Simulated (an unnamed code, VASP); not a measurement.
## Mg2C in VASP and in the unnamed code

Contents of INCAR:

```
SYSTEM = Mg2C
  PREC = Accurate
  ENCUT = 600
  EDIFF = 1E-7
  ISMEAR = 0
  SIGMA = 0.1
  LREAL = .FALSE.
  LASPH = .TRUE.
  NELM = 80
  ALGO = Normal
  ISIF = 3
  LWAVE = .FALSE.
  LCHARG = .FALSE.
  GGA = PE
  IBRION = 2
  NSW = 90
  EDIFFG = -0.04
```

Contents of KPOINTS:

```
Automatic mesh
0
G
  6 6 6
  0 0 0
```

The input POSCAR:

```
Mg2C
1.0
    0.0000000000      2.2007556874      5.4934456491
    1.8520614570      0.0000000000      5.4934456491
    1.8520614570      2.2007556874      0.0000000000
Mg C
2 1
Direct
    0.1227520850      0.1227520850      0.8772479150
    0.8772479150      0.8772479150      0.1227520850
    0.5000000000      0.5000000000      0.5000000000
```

Input for the unnamed code:

```yaml
crystal:
  lattice:
    - [0.0, 2.2007556874, 5.4934456491]
    - [1.852061457, 0.0, 5.4934456491]
    - [1.852061457, 2.2007556874, 0.0]
  atoms:
    - { symbol: Mg, position: [0.122752085, 0.122752085, 0.877247915] }
    - { symbol: Mg, position: [0.877247915, 0.877247915, 0.122752085] }
    - { symbol: C, position: [0.5, 0.5, 0.5] }
basis:
  ecutwfc: 420
kpoints:
  mp_grid: { grid: [6, 6, 6] }
hamiltonian:
  xc: pbe
scf:
  occupations: { method: gaussian, width: 0.1 }
  lower_state_search: "off"
output:
  forces: true
  stress: true
  eigenvalues: true
relax:
  adjacent_minimum: "off"
  f_tol: 0.04
  max_steps: 70
  cell: { stress_tol: 0.4 }
```

Alike in both runs: task relaxation of cell and atoms; functional PBE; k mesh 6 × 6 × 6; occupations gaussian, width 0.1 eV; no spin polarisation.

```csv
,VASP,unnamed code
version,VASP 6.6.1,unnamed code
potentials or method,"VASP PAW PBE potentials, release 64 (Mg, C)","scalar-relativistic, plane waves, PAW"
plane-wave cutoff (eV),600,420
valence electrons in the cell,8,24
```

The unnamed code gave:

```
gap on the k mesh at the Fermi level, each at its own relaxed structure (eV)  : none
relaxed volume (Å³/atom)                                                      : 15.23
relaxed length of the cell vector where the two differ most in proportion (Å) : 5.919
```

Estimate VASP's values.

gap on the k mesh at the Fermi level, each at its own relaxed structure (eV): none; relaxed volume (Å³/atom): 15.11; relaxed length of the cell vector where the two differ most in proportion (Å): 5.887.

A gap of «none» marks a metal or a gap that the smearing closes. VASP's potentials hold 8 valence electrons a cell and the unnamed code's 24, so a difference there can come from the potentials and not from the codes.

The k mesh is coarse, so the values compare programs but aren't converged.

Run times:

- unnamed code: 13 s of wall time on 1 thread of an Arm Neoverse V1, started by `dft run input.yaml --threads 1 --pin off --max-ram 2560MiB --backend cpu --events-out ev --progress --plain --runs-dir out`.

Each run was timed once on a shared host, so it is rough. The unnamed code's time covers its whole relaxation, of 6 steps. The unnamed code was a development build. These times show the scale of the cost.
